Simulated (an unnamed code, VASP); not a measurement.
## PtF2: VASP beside the unnamed code

Contents of INCAR:

```
PREC = Accurate ; ENCUT = 520
EDIFF = 1E-7 ; ISMEAR = 0
SIGMA = 0.1 ; LREAL = False
LASPH = True ; NELM = 100
ALGO = Normal ; ISIF = 2
LWAVE = False ; LCHARG = False
GGA = PE ; NBANDS = 19
```

KPOINTS

```
Automatic mesh
0
Gamma
  6 6 4
```

The input POSCAR:

```
PtF2
1.0
    1.7976173800     -2.4112845000      0.0000000000
    1.7976173800      2.4112845000      0.0000000000
    0.0000000000      0.0000000000      4.6893492800
Pt F
1 2
Direct
    0.5000000000      0.5000000000      0.2797485900
    0.7418291300      0.7418291300      0.6007451100
    0.2581708700      0.2581708700      0.6007451100
```

Input for the unnamed code:

```yaml
crystal:
  lattice:
    - [1.79761738, -2.4112845, 0.0]
    - [1.79761738, 2.4112845, 0.0]
    - [0.0, 0.0, 4.68934928]
  atoms:
    - { symbol: Pt, position: [0.5, 0.5, 0.27974859] }
    - { symbol: F, position: [0.74182913, 0.74182913, 0.60074511] }
    - { symbol: F, position: [0.25817087, 0.25817087, 0.60074511] }
basis:
  ecutwfc: 420
kpoints:
  mp_grid: { grid: [6, 6, 4] }
hamiltonian:
  xc: pbe
scf:
  occupations: { method: gaussian, width: 0.1 }
  lower_state_search: "off"
output:
  forces: true
  stress: true
  eigenvalues: true
```

Alike in both runs: task single point; functional PBE; k mesh 6 × 6 × 4; occupations gaussian, width 0.1 eV; no spin polarisation.

```csv
,VASP,unnamed code
version,VASP 6.6.1,unnamed code
potentials or method,"VASP PAW PBE potentials, release 64 (Pt, F), cutoff 520 eV","scalar-relativistic, plane waves, PAW"
valence electrons in the cell,24,32
```

```tsv
	VASP	unnamed code	unnamed code less VASP
gap on the k mesh at the Fermi level (eV)	none	none	-
rms of the force components (eV/Å)	5.972	5.506	-0.4667
```

Atom by atom the forces differ by 0.489 eV/Å (rms over components). A gap of «none» marks a metal or a gap that the smearing closes. VASP's potentials hold 24 valence electrons a cell and the unnamed code's 32, so a difference there can come from the potentials and not from the codes.

The k mesh is coarse, so the values compare programs but aren't converged. Neither program's run includes spin-orbit coupling.

Time and hardware:

- unnamed code: 1.4 s of wall time on 1 thread of an AMD EPYC 9R14 (Zen 4), started by `dft run input.yaml --threads 1 --pin off --max-ram 2560MiB --backend cpu --events-out ev --progress --plain --runs-dir out`.

Each run was timed once on a shared host, so it is rough. A run may also have computed things that aren't shown. The unnamed code was a development build. These times show the scale of the cost.
